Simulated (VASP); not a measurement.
Write the native input for VASP 6.6.1 that does the following.

| Property | Result |
| --- | --- |
| Task | single point |
| Functional | r2SCAN |
| Potentials or basis | VASP PAW PBE potentials, release 64 (Mn_pv) |
| Cutoff | 520 eV |
| k mesh | 18 × 18 × 18 |
| Occupations | fermi-dirac, width 0.1 eV |
| Spin | no spin polarisation |
| Dipole correction | no |
| Further INCAR settings | ALGO = Normal; EDIFF = 1e-07; NBANDS = 20 |

The system is Mn.

```
Mn
1.0
     0.00000    2.44752    2.44752
     2.44752    0.00000    2.44752
     2.44752    2.44752    0.00000
Mn
2
Cartesian
  0.6119 0.6119 0.6119
  4.2832 4.2832 4.2832
```

The input as run:

POSCAR

```
Mn
1.0
    0.0000000000      2.4475242823      2.4475242823
    2.4475242823      0.0000000000      2.4475242823
    2.4475242823      2.4475242823      0.0000000000
Mn
2
Direct
    0.1250000000      0.1250000000      0.1250000000
    0.8750000000      0.8750000000      0.8750000000
```

INCAR.step1

```
PREC     = Accurate       # precision mode
ENCUT    = 520            # plane-wave cutoff, eV
ISMEAR   = -1             # smearing method
SIGMA    = 0.1            # smearing width, eV
LREAL    = F              # projectors in reciprocal space
LASPH    = T              # aspherical terms in the spheres
NELM     = 80             # most SCF steps
NBANDS   = 20             # bands
GGA      = PE             # functional
ALGO     = Normal         # electronic algorithm
EDIFF    = 1E-4           # SCF threshold, eV
LWAVE    = T              # write WAVECAR
LCHARG   = F              # write CHGCAR
```

INCAR.step2

```
PREC     = Accurate       # precision mode
ENCUT    = 520            # plane-wave cutoff, eV
EDIFF    = 1E-7           # SCF threshold, eV
ISMEAR   = -1             # smearing method
SIGMA    = 0.1            # smearing width, eV
LREAL    = F              # projectors in reciprocal space
LASPH    = T              # aspherical terms in the spheres
NELM     = 80             # most SCF steps
ALGO     = Normal         # electronic algorithm
ISIF     = 2              # what is computed and relaxed
LWAVE    = F              # write WAVECAR
LCHARG   = T              # write CHGCAR
METAGGA  = R2SCAN         # meta-GGA
LMIXTAU  = T            
LELF     = T              # ELF
LVHAR    = T            
NBANDS   = 20             # bands
ISTART   = 1
```

KPOINTS

```
Automatic mesh
0
Gamma
  18 18 18
```

Potentials or basis: VASP PAW PBE potentials, release 64 (Mn_pv).

Launch:

```console
$ cat potpaw_PBE.64/Mn_pv/POTCAR > POTCAR
$ cp INCAR.step1 INCAR
$ mpirun -np 1 vasp_std > vasp.out
$ cp INCAR.step2 INCAR
$ mpirun -np 1 vasp_std > vasp.out
```

Results of the run:

```json
{"Pressure": "0.9 GPa", "Band gap on the k mesh": "zero (band 13 reaches 6.82 eV, above the bottom of band 14 at 6.10 eV)"}
```

Caveat: the PAW data sets were made with another functional, which shifts forces and pressure a little; the run has no spin polarisation.

Run time: 15 min on 1 thread of AMD EPYC 7R13, with other jobs on the host, peak memory 0.2 GiB.
